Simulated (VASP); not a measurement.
# Mg (P6_3/mmc) in VASP: notebook

Runs on Mg. Level: r2SCAN. Tasks: single point.

All numbers are computed with VASP 6.6.1; they aren't measurements. Logs are shortened: lines on timing, memory, paths and dates and some standing lists are left out, and cuts for length are marked.

### 1 The cell of the first run

The structure is hexagonal, space group P6_3/mmc (No. 194). The conventional cell has a = 3.179 Å, b = 3.179 Å, c = 5.157 Å, α = 90.00°, β = 90.00°, γ = 120.00°. Within 4.2 Å of Mg (site symmetry -6m2) lie 12 Mg at 3.17 to 3.18 Å.

### 2 Single point, r2SCAN

POSCAR reads:

```
Mg
1.0
    3.1792646675      0.0000000000      0.0000000000
   -1.5896323337      2.7533239674      0.0000000000
    0.0000000000      0.0000000000      5.1568903974
Mg
2
Direct
    0.3333333333      0.6666666667      0.2500000000
    0.6666666667      0.3333333333      0.7500000000
```

INCAR.step1 reads:

```
PREC = Accurate
ENCUT = 520
ISMEAR = 0
SIGMA = 0.03
LREAL = F
LASPH = T
NELM = 60
NBANDS = 9
GGA = PE
ALGO = Normal
EDIFF = 1E-4
LWAVE = T
LCHARG = F
```

INCAR.step2 reads:

```
PREC = Accurate
ENCUT = 520
EDIFF = 1E-7
ISMEAR = 0
SIGMA = 0.03
LREAL = F
LASPH = T
NELM = 60
ALGO = Normal
ISIF = 2
LWAVE = F
LCHARG = F
METAGGA = R2SCAN
LMIXTAU = T
NBANDS = 9
ISTART = 1
```

KPOINTS reads:

```
regular mesh
0
Gamma
  11 11 6
```

Potentials or basis: VASP PAW PBE potentials, release 64 (Mg).

Run with:

```sh
> cat potpaw_PBE.64/Mg/POTCAR > POTCAR
> cp INCAR.step1 INCAR
> mpirun -np 1 vasp_std > vasp.out
> cp INCAR.step2 INCAR
> mpirun -np 1 vasp_std > vasp.out
```

OUTCAR:

```text
PREC = Accurate
   ENCUT = 520
   EDIFF = 1E-7
   ISMEAR = 0
   LREAL = F
   LASPH = T
   NELM = 60
   ISIF = 2
   METAGGA = R2SCAN
   ISTART = 1

 ion  position               nearest neighbor table
   1  0.333  0.667  0.250-   2 3.17   2 3.17   2 3.17   2 3.17   2 3.17   2 3.17
   2  0.667  0.333  0.750-   1 3.17   1 3.17   1 3.17   1 3.17   1 3.17   1 3.17

  LATTYP: Found a hexagonal cell.
 ALAT       =     3.1792646675
 C/A-ratio  =     1.6220387218

  Lattice vectors:

 A1 = (   3.1792646675,   0.0000000000,   0.0000000000)
 A2 = (  -1.5896323337,   2.7533239674,   0.0000000000)
 A3 = (   0.0000000000,   0.0000000000,   5.1568903974)

Analysis of symmetry for initial positions (statically):
=====================================================================
 Subroutine PRICEL returns:
 Original cell was already a primitive cell.

 Routine SETGRP: Setting up the symmetry group for a
 hexagonal supercell.

 Subroutine GETGRP returns: Found 24 space group operations
 (whereof 12 operations were pure point group operations)
 out of a pool of 24 trial point group operations.

The static configuration has the point symmetry D_3d.
 The point group associated with its full space group is D_6h.

Analysis of symmetry for dynamics (positions and initial velocities):
=====================================================================
 Subroutine PRICEL returns:
 Original cell was already a primitive cell.

 Routine SETGRP: Setting up the symmetry group for a
 hexagonal supercell.

 Subroutine GETGRP returns: Found 24 space group operations
 (whereof 12 operations were pure point group operations)
 out of a pool of 24 trial point group operations.

The dynamic configuration has the point symmetry D_3d.
 The point group associated with its full space group is D_6h.

 Subroutine INISYM returns: Found 24 space group operations
 (whereof 12 operations are pure point group operations),
 and found     1 'primitive' translations

----------------------------------------------------------------------------------------

                                     Primitive cell

  volume of cell :      45.1411

  direct lattice vectors                    reciprocal lattice vectors
     3.179264668  0.000000000  0.000000000     0.314538142  0.181598681  0.000000000
    -1.589632334  2.753323967  0.000000000     0.000000000  0.363197361  0.000000000
     0.000000000  0.000000000  5.156890397     0.000000000  0.000000000  0.193915310

  length of vectors
     3.179264668  3.179264667  5.156890397     0.363197361  0.363197361  0.193915310

  position of ions in fractional coordinates (direct lattice)
     0.333333333  0.666666667  0.250000000
     0.666666667  0.333333333  0.750000000

  ion indices of the primitive-cell ions
   primitive index   ion index
                 1           1
                 2           2

----------------------------------------------------------------------------------------

 KPOINTS: regular mesh

Automatic generation of k-mesh.
 Grid dimensions read from file:
 generate k-points for:   11   11    6

 Generating k-lattice:

  Cartesian coordinates                     Fractional coordinates (reciprocal lattice)
     0.028594377  0.016508971  0.000000000     0.090909091  0.000000000  0.000000000
     0.000000000  0.033017942  0.000000000     0.000000000  0.090909091  0.000000000
     0.000000000  0.000000000  0.032319218     0.000000000  0.000000000  0.166666667

  Length of vectors
     0.033017942  0.033017942  0.032319218

  Shift w.r.t. Gamma in fractional coordinates (k-lattice)
     0.000000000  0.000000000  0.000000000

 Subroutine IBZKPT returns following result:
 ===========================================

 Found     64 irreducible k-points:

 Following reciprocal coordinates:
            Coordinates               Weight
  0.000000  0.000000  0.000000      1.000000
  0.090909 -0.000000  0.000000      6.000000
  0.181818 -0.000000  0.000000      6.000000
  0.272727 -0.000000  0.000000      6.000000
  0.363636 -0.000000  0.000000      6.000000
  0.454545 -0.000000  0.000000      6.000000
[... 16 lines left out ...]
  0.090909  0.090909  0.166667     12.000000
  0.181818  0.090909  0.166667     24.000000
 [... further k-points ...]
   k-points           NKPTS =     64   k-points in BZ     NKDIM =     64   number of bands    NBANDS=      9
   number of dos      NEDOS =    301   number of ions     NIONS =      2
   total plane-waves  NPLWV =  23040
   dimension x,y,z NGX =    24 NGY =   24 NGZ =   40
   dimension x,y,z NGXF=    48 NGYF=   48 NGZF=   80
   ions per type =               2
   NGX,Y,Z   is equivalent  to a cutoff of  12.55, 12.55, 12.90 a.u.
   NGXF,Y,Z  is equivalent  to a cutoff of  25.10, 25.10, 25.79 a.u.
 SYSTEM =  unknown system
   PREC   = accura    normal or accurate (medium, high low for compatibility)
   ISTART =      1    job   : 0-new  1-cont  2-samecut
   ICHARG =      0    charge: 1-file 2-atom 10-const
   ISPIN  =      1    spin polarized calculation?
   LNONCOLLINEAR =      F non collinear calculations
   LSORBIT =      F    spin-orbit coupling
   LASPH  =      T    aspherical Exc in radial PAW
   ENCUT  =  520.0 eV  38.22 Ry    6.18 a.u.   5.91  5.91  9.59*2*pi/ulx,y,z
   NELM   =     60;   NELMIN=  2; NELMDL=  0     # of ELM steps
   EDIFF  = 0.1E-06   stopping-criterion for ELM
   LREAL  =      F    real-space projection
   EDIFFG = 0.1E-05   stopping-criterion for IOM
   NSW    =      0    number of steps for IOM
   IBRION =     -1    ionic relax: 0-MD 1-quasi-New 2-CG
   NFREE  =      0    steps in history (QN), initial steepest desc. (CG)
   ISIF   =      2    stress and relaxation
   ISYM   =      2    0-nonsym 1-usesym 2-fastsym
   POTIM  = 0.5000    time-step for ionic-motion
   TEBEG  =    0.0;   TEEND  =   0.0 temperature during run
   PSTRESS=    0.0 pullay stress
   NELECT =       4.0000    total number of electrons
   NUPDOWN=      -1.0000    fix difference up-down
   EMIN   =  10.00;   EMAX   =-10.00  energy-range for DOS
   EFERMI =   0.00;   METHOD = LEGACY
   ISMEAR =     0;   SIGMA  =   0.03  broadening in eV -4-tet -1-fermi 0-gaus
   EFERMI_NEDOS =   21; number of points for ismear=-14 and -15
   IALGO  =     38    algorithm
   IMIX   =      4    mixing-type and parameters
     AMIX     =   0.40;   BMIX     =  1.00
     AMIX_MAG =   1.60;   BMIX_MAG =  1.00
  volume/ion in A,a.u.               =      22.57       152.31
  Fermi-wavevector in a.u.,A,eV,Ry     =   0.729857  1.379229  7.247696  0.532691
  Thomas-Fermi vector in A             =   1.821682
   LORBIT       =      0    0 simple, 1 ext, 2 COOP (PROOUT), +10 PAW based schemes
   METAGGA = R2SCAN    functional components
   LHFCALC =     F    Hartree Fock is set to
   AEXX    =    0.0000 exact exchange contribution
   IVDW    =     0    specifies the selected vdW correction
   LEPSILON=     F    determine dielectric tensor
   LRPA    =     F    only Hartree local field effects (RPA)
 non-spin polarized calculation
 Gauss-broadening in eV      SIGMA  =   0.03
  energy-cutoff  :      520.00
  volume of cell :       45.14
 maximum number of plane-waves:      1232
 NGX is ok and might be reduce to    24

 number of electron       4.0000000 magnetization

 Free energy of the ion-electron system (eV)
  ---------------------------------------------------
  ext. energy  EPLUGINS =         0.00000000
  ---------------------------------------------------
  free energy    TOTEN  =        -8.31614303 eV

  energy without entropy =       -8.31600692  energy(sigma->0) =       -8.31607497

 E-fermi :   2.7031     XC(G=0):  -9.0945

 val. band max:        2.6751533791   @ k =   0.1818   0.0909   0.0000
 cond. band min:       2.7458490006   @ k =   0.1818   0.1818   0.0000
 fundamental gap:      0.0706956215
 Fermi energy:         2.7030502712

 k-point     1 :       0.0000    0.0000    0.0000
  band No.  band energies     occupation
      1      -4.7296      2.00000
      2       0.8033      2.00000
      3       1.5519      2.00000
      4      14.5285      0.00000
      5      14.5285      0.00000
      6      14.7188      0.00000
      7      14.7188      0.00000
      8      15.4459      0.00000
      9      17.3541      0.00000

 k-point     2 :       0.0909   -0.0000    0.0000
  band No.  band energies     occupation
      1      -4.5545      2.00000
      2       0.9649      2.00000
      3       1.7181      2.00000
      4      11.8482      0.00000
      5      13.1677      0.00000
      6      14.0025      0.00000
      7      16.2845      0.00000
      8      16.4475      0.00000
      9      16.8698      0.00000

 k-point     3 :       0.1818   -0.0000    0.0000
  band No.  band energies     occupation
      1      -4.0311      2.00000
      2       1.4500      2.00000
      3       2.2065      2.00000
      4       8.9129      0.00000
      5      11.9983      0.00000
      6      12.5118      0.00000
      7      13.9453      0.00000
      8      15.3512      0.00000
      9      16.8329      0.00000

 k-point     4 :       0.2727   -0.0000    0.0000
  band No.  band energies     occupation
      1      -3.1650      2.00000
      2       2.2596      2.00000
      3       2.9581      0.00000
      4       6.2687      0.00000
      5      10.9110      0.00000
      6      11.1206      0.00000
      7      11.2136      0.00000
      8      13.6874      0.00000
      9      15.8442      0.00000

 k-point     5 :       0.3636   -0.0000    0.0000
  band No.  band energies     occupation
      1      -1.9659      2.00000
      2       3.1615      0.00000
      3       3.3945      0.00000
      4       4.7529      0.00000
      5       8.7770      0.00000
      6       9.1750      0.00000
      7      10.5362      0.00000
      8      12.5742      0.00000
      9      15.1735      0.00000

 k-point     6 :       0.4545   -0.0000    0.0000
  band No.  band energies     occupation
      1      -0.4510      2.00000
      2       1.3593      2.00000
      3       4.8513      0.00000
      4       5.7967      0.00000
      5       6.6652      0.00000
      6       7.4423      0.00000
      7      10.2443      0.00000
      8      12.0528      0.00000
      9      14.8358      0.00000
[... 169 lines left out ...]
 k-point    21 :       0.3636   -0.0000    0.1667
  band No.  band energies     occupation
      1      -1.8032      2.00000
      2       1.9511      2.00000
      3       3.7421      0.00000
      4       6.0238      0.00000
      5       7.4449      0.00000
      6      10.5462      0.00000
      7      10.6766      0.00000
      8      12.9371      0.00000
      9      14.0377      0.00000

 k-point    22 :       0.4545   -0.0000    0.1667
  band No.  band energies     occupation
      1      -0.2927      2.00000
      2       1.4912      2.00000
      3       3.6175      0.00000
      4       5.3366      0.00000
      5       7.3601      0.00000
      6       8.9130      0.00000
      7      10.3845      0.00000
      8      12.2998      0.00000
      9      13.7347      0.00000

 k-point    23 :       0.0909    0.0909    0.1667
  band No.  band energies     occupation
      1      -4.0383      2.00000
      2      -0.1292      2.00000
      3       3.7482      0.00000
      4      10.3832      0.00000
      5      10.8359      0.00000
      6      13.8402      0.00000
      7      14.1436      0.00000
      8      14.7640      0.00000
      9      16.2771      0.00000

 k-point    24 :       0.1818    0.0909    0.1667
  band No.  band energies     occupation
      1      -3.3448      2.00000
      2       0.5322      2.00000
      3       4.3441      0.00000
      4       7.7856      0.00000
      5       9.4854      0.00000
      6      11.4828      0.00000
      7      13.0707      0.00000
      8      14.5006      0.00000
      9      15.1613      0.00000

 [... further k-points ...]

------------------------ aborting loop because EDIFF is reached ----------------------------------------

  FORCE on cell =-STRESS in cart. coord.  units (eV):
  Direction    XX          YY          ZZ          XY          YZ          ZX
  --------------------------------------------------------------------------------------
  -------------------------------------------------------------------------------------
  Total       -0.0717589     -0.0717589     -0.0684157     -0.0000000      0.0000000      0.0000000
  in kB       -2.5469156     -2.5469156     -2.4282577     -0.0000000      0.0000000      0.0000000
  external PRESSURE =      -2.5073629 kB  Pullay stress =       0.0000000 kB

 VOLUME and BASIS-vectors are now :
 -----------------------------------------------------------------------------
  energy-cutoff  :      520.00
  volume of cell :       45.14
      direct lattice vectors                 reciprocal lattice vectors
     3.179264668  0.000000000  0.000000000     0.314538142  0.181598681  0.000000000
    -1.589632334  2.753323967  0.000000000     0.000000000  0.363197361  0.000000000
     0.000000000  0.000000000  5.156890397     0.000000000  0.000000000  0.193915310

 POSITION                                       TOTAL-FORCE (eV/Angst)
 -----------------------------------------------------------------------------------
     -0.00000      1.83555      1.28922         0.000000      0.000000      0.000000
      1.58963      0.91777      3.86767        -0.000000     -0.000000      0.000000
 -----------------------------------------------------------------------------------
    total drift:                                0.000000     -0.000000      0.000000

  FREE ENERGIE OF THE ION-ELECTRON SYSTEM (eV)
  ---------------------------------------------------
  free  energy   TOTEN  =        -8.3161430261 eV

  energy  without entropy=       -8.3160069217  energy(sigma->0) =       -8.31607497
```

It took 66 s on 1 thread of AMD EPYC 7R13 (Zen 3), shared host; peak memory 0.15 GiB.

Results:

- Free energy: -8.3161 eV
- Pressure: -0.3 GPa
- Band gap on the k mesh: zero (bands 2 and 3 overlap by 2.07 eV)

Levels at points of the mesh, in eV from the Fermi level:
```csv
k point,band 1,band 2,band 3,band 4,band 5
"(0.00, 0.00, 0.00)",-7.43,-1.90,-1.15,11.83,11.83
"(0.00, 0.00, 0.50)",-5.93,-5.93,5.49,5.49,12.59
```

Caveat: the PAW data sets were made with another functional, which shifts forces and pressure a little.

[end of part 1 of 3]

The gap in the log of VASP goes by the Fermi energy; the results here count the filled bands.